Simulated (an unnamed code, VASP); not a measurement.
**InGaP2: VASP beside the unnamed code**

```xyz
4
Lattice="4.0043 0.0000 0.0000 0.0000 4.0043 0.0000 0.0000 0.0000 5.7126" Properties=species:S:1:pos:R:3 pbc="T T T"
Ga    0.0000    0.0000    0.0000
P     0.0000    2.0022    1.3062
P     2.0022    0.0000    4.4064
In    2.0022    2.0022    2.8563
```

Alike in both runs: task single point; functional PBE; k mesh 6 × 6 × 4; occupations fermi-dirac, width 0.02 eV; no spin polarisation.

|  | VASP | unnamed code |
| --- | --- | --- |
| version | VASP 6.6.1 | unnamed code |
| potentials or method | VASP PAW PBE potentials, release 64 (Ga_d, P, In_d) | plane waves, PAW |
| plane-wave cutoff (eV) | 520 | 420 |
| valence electrons in the cell | 36 | 36 |

```tsv
	VASP	unnamed code	unnamed code less VASP
gap on the k mesh at the Fermi level (eV)	0.92	0.92	+0.004
pressure (GPa)	2.0	2.0	+0.05
rms of the force components (eV/Å)	0.006	0.004	-0.0016
```

Run times:

- unnamed code: 8 s of wall time on 2 threads of an Arm Neoverse V1, started by `dft run input.yaml --threads 2 --pin off --max-ram 2211MiB --backend cpu --events-out ev --progress --plain --runs-dir out`.

Each time is that of a single run on a shared host, so it is rough. A run may also have computed things that aren't shown. The unnamed code was a development build. These times show the scale of the cost.
